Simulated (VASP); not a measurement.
# Nb (Fd-3m) in VASP: a series of runs

The runs below take Nb through electric field gradients, with PBE.

Program: VASP 6.6.1. These are calculated values, not measurements. Logs are shortened: lines on timing, memory, paths and dates and some standing lists are left out, and cuts for length are marked.

### Step 1. The cell of the first run

The structure is cubic, space group Fd-3m (No. 227). The conventional cell has a = 5.971 Å, b = 5.971 Å, c = 5.971 Å, α = 90.00°, β = 90.00°, γ = 90.00°. Within 3.4 Å of Nb (site symmetry -43m) lie 4 Nb at 2.59 Å.

This isn't the form of Nb at room conditions, which is bcc.

### Step 2. Electric field gradients, PBE (26.61 Å³/atom)

INCAR

```
SYSTEM = Nb
ALGO = Normal
EDIFF = 1E-8
ENCUT = 520
GGA = PE
ISIF = 2
ISMEAR = -1
LASPH = .TRUE.
LCHARG = .FALSE.
LEFG = .TRUE.
LREAL = .FALSE.
LWAVE = .FALSE.
NBANDS = 20
NELM = 80
PREC = Accurate
SIGMA = 0.08
```

KPOINTS

```
k-points
0
G
  11 11 11
  0 0 0
```

POSCAR

```
Nb
1.0
    0.0000000000      2.9855314065      2.9855314065
    2.9855314065      0.0000000000      2.9855314065
    2.9855314065      2.9855314065      0.0000000000
Nb
2
Direct
    0.0000000000      0.0000000000      0.0000000000
    0.2500000000      0.2500000000      0.2500000000
```

Potentials or basis: VASP PAW PBE potentials, release 64 (Nb_sv).

Started as:

```console
> cat potpaw_PBE.64/Nb_sv/POTCAR > POTCAR
> mpirun -np 1 vasp_std > vasp.out
```

OUTCAR:

```text
SYSTEM = Nb
   EDIFF = 1E-8
   ENCUT = 520
   GGA = PE
   ISIF = 2
   ISMEAR = -1
   LASPH = .TRUE.
   LREAL = .FALSE.
   NELM = 80
   PREC = Accurate

 ion  position               nearest neighbor table
   1  0.000  0.000  0.000-   2 2.59   2 2.59   2 2.59   2 2.59
   2  0.250  0.250  0.250-   1 2.59   1 2.59   1 2.59   1 2.59

  LATTYP: Found a face centered cubic cell.
 ALAT       =     5.9710628130

  Lattice vectors:

 A1 = (   0.0000000000,   2.9855314065,   2.9855314065)
 A2 = (   2.9855314065,   0.0000000000,   2.9855314065)
 A3 = (   2.9855314065,   2.9855314065,   0.0000000000)

Analysis of symmetry for initial positions (statically):
=====================================================================
 Subroutine PRICEL returns:
 Original cell was already a primitive cell.

 Routine SETGRP: Setting up the symmetry group for a
 face centered cubic supercell.

 Subroutine GETGRP returns: Found 48 space group operations
 (whereof 24 operations were pure point group operations)
 out of a pool of 48 trial point group operations.

The static configuration has the point symmetry T_d .
 The point group associated with its full space group is O_h .

Analysis of symmetry for dynamics (positions and initial velocities):
=====================================================================
 Subroutine PRICEL returns:
 Original cell was already a primitive cell.

 Routine SETGRP: Setting up the symmetry group for a
 face centered cubic supercell.

 Subroutine GETGRP returns: Found 48 space group operations
 (whereof 24 operations were pure point group operations)
 out of a pool of 48 trial point group operations.

The dynamic configuration has the point symmetry T_d .
 The point group associated with its full space group is O_h .

 Subroutine INISYM returns: Found 48 space group operations
 (whereof 24 operations are pure point group operations),
 and found     1 'primitive' translations

----------------------------------------------------------------------------------------

                                     Primitive cell

  volume of cell :      53.2225

  direct lattice vectors                    reciprocal lattice vectors
[... 114 lines left out ...]
   AEXX    =    0.0000 exact exchange contribution
   IVDW    =     0    specifies the selected vdW correction
   LEPSILON=     F    determine dielectric tensor
   LRPA    =     F    only Hartree local field effects (RPA)
 non-spin polarized calculation
  energy-cutoff  :      520.00
  volume of cell :       53.22
 maximum number of plane-waves:      1459
   NGX = 15   NGY = 15   NGZ = 15

 number of electron      25.9999998 magnetization

 Free energy of the ion-electron system (eV)
  ---------------------------------------------------
  ext. energy  EPLUGINS =         0.00000000
  ---------------------------------------------------
  free energy    TOTEN  =       -15.38152452 eV

  energy without entropy =      -15.30254845  energy(sigma->0) =      -15.34203649

 E-fermi :   6.3829     XC(G=0): -10.1801

 val. band max:        6.3814229669   @ k =  -0.4545   0.1818   0.0909
 cond. band min:       6.3876487381   @ k =   0.4545   0.3636   0.0909
 fundamental gap:      0.0062257712
 Fermi energy:         6.3829213695

 k-point     1 :       0.0000    0.0000    0.0000
  band No.  band energies     occupation
      1     -48.1085      2.00000
      2     -47.4951      2.00000
      3     -24.4816      2.00000
      4     -24.4816      2.00000
      5     -24.4816      2.00000
      6     -23.4477      2.00000
[... 541 lines left out ...]
     19      11.6438      0.00000
     20      14.9232      0.00000

 [... further k-points ...]
[... 5 lines left out ...]
  --------------------------------------------------------------------------------------
  -------------------------------------------------------------------------------------
  Total       -0.6244878     -0.6244878     -0.6244878      0.0000000      0.0000000     -0.0000000
  in kB      -18.7992093    -18.7992093    -18.7992093      0.0000000      0.0000000     -0.0000000
  external PRESSURE =     -18.7992093 kB  Pullay stress =       0.0000000 kB

 VOLUME and BASIS-vectors are now :
 -----------------------------------------------------------------------------
  energy-cutoff  :      520.00
  volume of cell :       53.22
      direct lattice vectors                 reciprocal lattice vectors
     0.000000000  2.985531406  2.985531406    -0.167474373  0.167474373  0.167474373
     2.985531406  0.000000000  2.985531406     0.167474373 -0.167474373  0.167474373
     2.985531406  2.985531406  0.000000000     0.167474373  0.167474373 -0.167474373

 POSITION                                       TOTAL-FORCE (eV/Angst)
 -----------------------------------------------------------------------------------
      0.00000      0.00000      0.00000         0.000000      0.000000      0.000000
      1.49277      1.49277      1.49277         0.000000     -0.000000     -0.000000
 -----------------------------------------------------------------------------------
    total drift:                               -0.000000      0.000000      0.000000

  FREE ENERGIE OF THE ION-ELECTRON SYSTEM (eV)
  ---------------------------------------------------
  free  energy   TOTEN  =       -15.3815245213 eV

  energy  without entropy=      -15.3025484521  energy(sigma->0) =      -15.34203649

 Electric field gradients (V/A^2)
---------------------------------------------------------------------
 ion       V_xx      V_yy      V_zz      V_xy      V_xz      V_yz
---------------------------------------------------------------------
   1      -0.000     0.000     0.000     0.000     0.000     0.000
   2      -0.000     0.000     0.000     0.000     0.000     0.000
---------------------------------------------------------------------

 Electric field gradients after diagonalization (V/A^2)
 (convention: |V_zz| > |V_xx| > |V_yy|)
----------------------------------------------------------------------
 ion       V_xx      V_yy      V_zz     asymmetry (V_yy - V_xx)/ V_zz
----------------------------------------------------------------------
   1      -0.000    -0.000     0.000       0.000
   2      -0.000    -0.000     0.000       0.000
----------------------------------------------------------------------

           NMR quadrupolar parameters

 Cq : quadrupolar parameter    Cq=e*Q*V_zz/h
 eta: asymmetry parameters     (V_yy - V_xx)/ V_zz
 Q  : nuclear electric quadrupole moment in mb (millibarn)
----------------------------------------------------------------------
 ion       Cq(MHz)       eta       Q (mb)
----------------------------------------------------------------------
   1       0.000       0.000       1.000
   2       0.000       0.000       1.000
----------------------------------------------------------------------
```

OSZICAR:

```text
N       E                     dE             d eps       ncg     rms          rms(c)
DAV:   1     0.297808822650E+03    0.29781E+03   -0.14451E+04  2240   0.130E+03
DAV:   2     0.551502807334E+01   -0.29229E+03   -0.28428E+03  2636   0.501E+02
DAV:   3    -0.144727700660E+02   -0.19988E+02   -0.19054E+02  4240   0.987E+01
DAV:   4    -0.154378575814E+02   -0.96509E+00   -0.94394E+00  3032   0.179E+01
DAV:   5    -0.154935290056E+02   -0.55671E-01   -0.55482E-01  3920   0.436E+00    0.738E+00
DAV:   6    -0.153511150509E+02    0.14241E+00   -0.57306E-01  3404   0.666E+00    0.317E+00
DAV:   7    -0.153705521578E+02   -0.19437E-01   -0.12427E-01  3972   0.337E+00    0.122E+00
DAV:   8    -0.153816177273E+02   -0.11066E-01   -0.34056E-02  3784   0.165E+00    0.198E-01
DAV:   9    -0.153814209394E+02    0.19679E-03   -0.27104E-03  3520   0.349E-01    0.171E-01
DAV:  10    -0.153815266194E+02   -0.10568E-03   -0.35411E-04  2836   0.213E-01    0.147E-02
DAV:  11    -0.153815253971E+02    0.12223E-05   -0.17015E-05  3560   0.297E-02    0.401E-03
DAV:  12    -0.153815248029E+02    0.59422E-06   -0.14387E-06  3056   0.147E-02    0.269E-03
DAV:  13    -0.153815244747E+02    0.32818E-06   -0.81627E-08  3024   0.302E-03    0.338E-04
DAV:  14    -0.153815245134E+02   -0.38667E-07   -0.86712E-09  1888   0.103E-03    0.149E-04
DAV:  15    -0.153815245213E+02   -0.79035E-08   -0.21302E-09  1600   0.518E-04
   1 F= -.15381525E+02 E0= -.15342036E+02  d E =-.789761E-01
```

Run time: 22 s. Hardware: 1 thread of Intel Xeon 6975P-C (Granite Rapids), shared host; peak memory 0.19 GiB.

Results:

```yaml
Free_energy: -15.3815 eV
Pressure: -1.9 GPa
Band_gap_on_the_k_mesh: zero (bands 13 and 14 overlap by 0.95 eV)
Largest_electric_field_gradient_by_atom: under 0.05 V/Å² on every atom
```

### Step 3. Electric field gradients, PBE (27.39 Å³/atom)

This run uses another cell than the first one, of 27.39 Å³/atom.

INCAR

```
PREC     = Accurate       # precision mode
ENCUT    = 520            # plane-wave cutoff, eV
EDIFF    = 1E-8           # SCF threshold, eV
ISMEAR   = -1             # smearing method
SIGMA    = 0.08           # smearing width, eV
LREAL    = False          # projectors in reciprocal space
LASPH    = True           # aspherical terms in the spheres
NELM     = 100            # most SCF steps
ALGO     = Normal         # electronic algorithm
ISIF     = 2              # what is computed and relaxed
LWAVE    = False          # write WAVECAR
LCHARG   = False          # write CHGCAR
GGA      = PE             # functional
LEFG     = True         
NBANDS   = 20             # bands
```

KPOINTS

```
regular mesh
0
Gamma
  11 11 11
```

POSCAR

```
Nb
1.0
    0.0000000000      3.0142402004      3.0142402004
    3.0142402004      0.0000000000      3.0142402004
    3.0142402004      3.0142402004      0.0000000000
Nb
2
Direct
    0.0000000000      0.0000000000      0.0000000000
    0.2500000000      0.2500000000      0.2500000000
```

Potentials or basis: VASP PAW PBE potentials, release 64 (Nb_sv).

Started as:

```console
> cat potpaw_PBE.64/Nb_sv/POTCAR > POTCAR
> mpirun -np 1 vasp_std > vasp.out
```

OUTCAR:

```text
PREC = Accurate
   ENCUT = 520
   EDIFF = 1E-8
   ISMEAR = -1
   LREAL = False
   LASPH = True
   NELM = 100
   ISIF = 2
   GGA = PE

 ion  position               nearest neighbor table
   1  0.000  0.000  0.000-   2 2.61   2 2.61   2 2.61   2 2.61
   2  0.250  0.250  0.250-   1 2.61   1 2.61   1 2.61   1 2.61

  LATTYP: Found a face centered cubic cell.
 ALAT       =     6.0284804008

  Lattice vectors:

 A1 = (   0.0000000000,   3.0142402004,   3.0142402004)
 A2 = (   3.0142402004,   0.0000000000,   3.0142402004)
 A3 = (   3.0142402004,   3.0142402004,   0.0000000000)

Analysis of symmetry for initial positions (statically):
=====================================================================
 Subroutine PRICEL returns:
 Original cell was already a primitive cell.

 Routine SETGRP: Setting up the symmetry group for a
 face centered cubic supercell.

 Subroutine GETGRP returns: Found 48 space group operations
 (whereof 24 operations were pure point group operations)
 out of a pool of 48 trial point group operations.

The static configuration has the point symmetry T_d .
 The point group associated with its full space group is O_h .

Analysis of symmetry for dynamics (positions and initial velocities):
=====================================================================
 Subroutine PRICEL returns:
 Original cell was already a primitive cell.

 Routine SETGRP: Setting up the symmetry group for a
 face centered cubic supercell.

 Subroutine GETGRP returns: Found 48 space group operations
 (whereof 24 operations were pure point group operations)
 out of a pool of 48 trial point group operations.

The dynamic configuration has the point symmetry T_d .
[... 150 lines left out ...]
 cond. band min:       6.1163293391   @ k =  -0.4545   0.3636   0.0000
 fundamental gap:      0.0228615900
 Fermi energy:         6.0946541560

 k-point     1 :       0.0000    0.0000    0.0000
  band No.  band energies     occupation
      1     -48.3905      2.00000
      2     -47.8348      2.00000
      3     -24.7441      2.00000
      4     -24.7441      2.00000
      5     -24.7441      2.00000
      6     -23.7821      2.00000
[... 541 lines left out ...]
     19      11.1965      0.00000
     20      14.2820      0.00000

 [... further k-points ...]
[... 5 lines left out ...]
  --------------------------------------------------------------------------------------
  -------------------------------------------------------------------------------------
  Total       -1.1852731     -1.1852731     -1.1852731      0.0000000     -0.0000000     -0.0000000
  in kB      -34.6709256    -34.6709256    -34.6709256      0.0000000     -0.0000000     -0.0000000
  external PRESSURE =     -34.6709256 kB  Pullay stress =       0.0000000 kB

 VOLUME and BASIS-vectors are now :
 -----------------------------------------------------------------------------
  energy-cutoff  :      520.00
  volume of cell :       54.77
      direct lattice vectors                 reciprocal lattice vectors
     0.000000000  3.014240200  3.014240200    -0.165879282  0.165879282  0.165879282
     3.014240200  0.000000000  3.014240200     0.165879282 -0.165879282  0.165879282
     3.014240200  3.014240200  0.000000000     0.165879282  0.165879282 -0.165879282

 POSITION                                       TOTAL-FORCE (eV/Angst)
 -----------------------------------------------------------------------------------
      0.00000      0.00000      0.00000        -0.000000     -0.000000     -0.000000
      1.50712      1.50712      1.50712         0.000000      0.000000      0.000000
 -----------------------------------------------------------------------------------
    total drift:                               -0.000000     -0.000000      0.000000

  FREE ENERGIE OF THE ION-ELECTRON SYSTEM (eV)
  ---------------------------------------------------
  free  energy   TOTEN  =       -15.3563395891 eV

  energy  without entropy=      -15.2732029069  energy(sigma->0) =      -15.31477125

 Electric field gradients (V/A^2)
---------------------------------------------------------------------
 ion       V_xx      V_yy      V_zz      V_xy      V_xz      V_yz
---------------------------------------------------------------------
   1      -0.000    -0.000     0.000    -0.000    -0.000    -0.000
   2      -0.000    -0.000     0.000    -0.000    -0.000    -0.000
---------------------------------------------------------------------

 Electric field gradients after diagonalization (V/A^2)
 (convention: |V_zz| > |V_xx| > |V_yy|)
----------------------------------------------------------------------
 ion       V_xx      V_yy      V_zz     asymmetry (V_yy - V_xx)/ V_zz
----------------------------------------------------------------------
   1       0.000     0.000    -0.000       0.000
   2       0.000     0.000    -0.000       0.000
----------------------------------------------------------------------

           NMR quadrupolar parameters

 Cq : quadrupolar parameter    Cq=e*Q*V_zz/h
 eta: asymmetry parameters     (V_yy - V_xx)/ V_zz
 Q  : nuclear electric quadrupole moment in mb (millibarn)
----------------------------------------------------------------------
 ion       Cq(MHz)       eta       Q (mb)
----------------------------------------------------------------------
   1      -0.000       0.000       1.000
   2      -0.000       0.000       1.000
----------------------------------------------------------------------
```

OSZICAR:

```text
N       E                     dE             d eps       ncg     rms          rms(c)
DAV:   1     0.287927173391E+03    0.28793E+03   -0.14294E+04  2248   0.129E+03
DAV:   2     0.446430289210E+01   -0.28346E+03   -0.27609E+03  2760   0.492E+02
DAV:   3    -0.146093598132E+02   -0.19074E+02   -0.18215E+02  4256   0.972E+01
DAV:   4    -0.154319677416E+02   -0.82261E+00   -0.80718E+00  3068   0.173E+01
DAV:   5    -0.154843782043E+02   -0.52410E-01   -0.52217E-01  3904   0.411E+00    0.712E+00
DAV:   6    -0.153263219507E+02    0.15806E+00   -0.62853E-01  3376   0.686E+00    0.302E+00
DAV:   7    -0.153452705316E+02   -0.18949E-01   -0.12964E-01  3992   0.335E+00    0.124E+00
DAV:   8    -0.153564816387E+02   -0.11211E-01   -0.35364E-02  3644   0.169E+00    0.187E-01
DAV:   9    -0.153562300891E+02    0.25155E-03   -0.31993E-03  3608   0.375E-01    0.178E-01
DAV:  10    -0.153563410178E+02   -0.11093E-03   -0.36242E-04  2776   0.215E-01    0.127E-02
DAV:  11    -0.153563402991E+02    0.71867E-06   -0.23352E-05  3548   0.316E-02    0.382E-03
DAV:  12    -0.153563398880E+02    0.41108E-06   -0.15588E-06  3104   0.155E-02    0.291E-03
DAV:  13    -0.153563395293E+02    0.35873E-06   -0.83891E-08  3100   0.323E-03    0.367E-04
DAV:  14    -0.153563395620E+02   -0.32692E-07   -0.69861E-09  1852   0.922E-04    0.131E-04
DAV:  15    -0.153563395750E+02   -0.13009E-07   -0.19673E-09  1692   0.493E-04    0.958E-05
DAV:  16    -0.153563395862E+02   -0.11161E-07   -0.11913E-09  1612   0.391E-04    0.707E-05
DAV:  17    -0.153563395891E+02   -0.29136E-08   -0.66352E-10  1564   0.237E-04
   1 F= -.15356340E+02 E0= -.15314771E+02  d E =-.831367E-01
```

stdout:

```text
POSCAR found type information on POSCAR Nb
 POSCAR found :  1 types and       2 ions
 scaLAPACK will be used
 LDA part: xc-table for (Slater+PW92), standard interpolation
 POSCAR, INCAR and KPOINTS ok, starting setup
 FFT: planning ... GRIDC
 FFT: planning ... GRID_SOFT
 FFT: planning ... GRID
 WAVECAR not read
 entering main loop
ion   1

ion   2
```

Wall time 23 s (1 thread of Intel Xeon 6975P-C (Granite Rapids), shared host); peak memory 0.19 GiB.

Results:

```
Free energy                             : -15.3563 eV
Pressure                                : -3.5 GPa
Band gap on the k mesh                  : zero (bands 13 and 14 overlap by 0.88 eV)
Largest electric field gradient by atom : under 0.05 V/Å² on every atom
```

Levels at points of the mesh, in eV from the Fermi level:
| k point | band 9 | band 10 | band 11 | band 12 | band 13 | band 14 | band 15 | band 16 | band 17 | band 18 |
| --- | --- | --- | --- | --- | --- | --- | --- | --- | --- | --- |
| (0.00, 0.00, 0.00) | -4.28 | -1.25 | -1.25 | -0.49 | -0.49 | -0.49 | 1.81 | 1.81 | 1.81 | 4.90 |

Caveat: the cell stands under tension.

The gap in the log of VASP goes by the Fermi energy; the results here count the filled bands.